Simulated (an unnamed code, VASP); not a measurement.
## Ba3Sb2Br2O5 in VASP and in the unnamed code

```xyz
12
Lattice="0.0000 4.3275 0.0000 4.3275 0.0000 0.0000 2.1638 2.1638 -13.1491" Properties=species:S:1:pos:R:3 pbc="T T T"
Ba    2.1638    2.1638    0.0000
Ba    2.1638    2.1638   -4.0815
Ba    4.3275    4.3275   -9.0676
Sb    2.1638    2.1638  -11.0610
Sb    4.3275    4.3275   -2.0881
Br    2.1638    2.1638   -7.7632
Br    4.3275    4.3275   -5.3859
O     2.1638    4.3275  -10.7928
O     4.3275    2.1638  -10.7928
O     4.3275    2.1638   -2.3563
O     2.1638    4.3275   -2.3563
O     0.0000    0.0000    0.0000
```

Alike in both runs: task single point; functional LDA; k mesh 6 × 6 × 6; occupations gaussian, width 0.0198 eV; no spin polarisation.

|  | VASP | unnamed code |
| --- | --- | --- |
| version | VASP 6.6.1 | unnamed code |
| potentials or method | VASP PAW LDA potentials, release 64 (Ba_sv, Sb_d_GW, Br, O) | PAW plane waves |
| plane-wave cutoff (eV) | 700 | 420 |
| valence electrons in the cell | 104 | 104 |

```tsv
	VASP	unnamed code	unnamed code less VASP
pressure (GPa)	1.0	0.2	-0.75
traceless stress, the component that is largest in VASP (GPa)	-2.35	-2.33	+0.017
rms of the force components (eV/Å)	0.253	0.239	-0.0139
```

LDA's correlation is that of Perdew and Zunger in VASP and of Perdew and Wang (1992) in the unnamed code. Atom by atom the forces differ by 0.042 eV/Å (rms over components).

Spin-orbit coupling is off throughout.
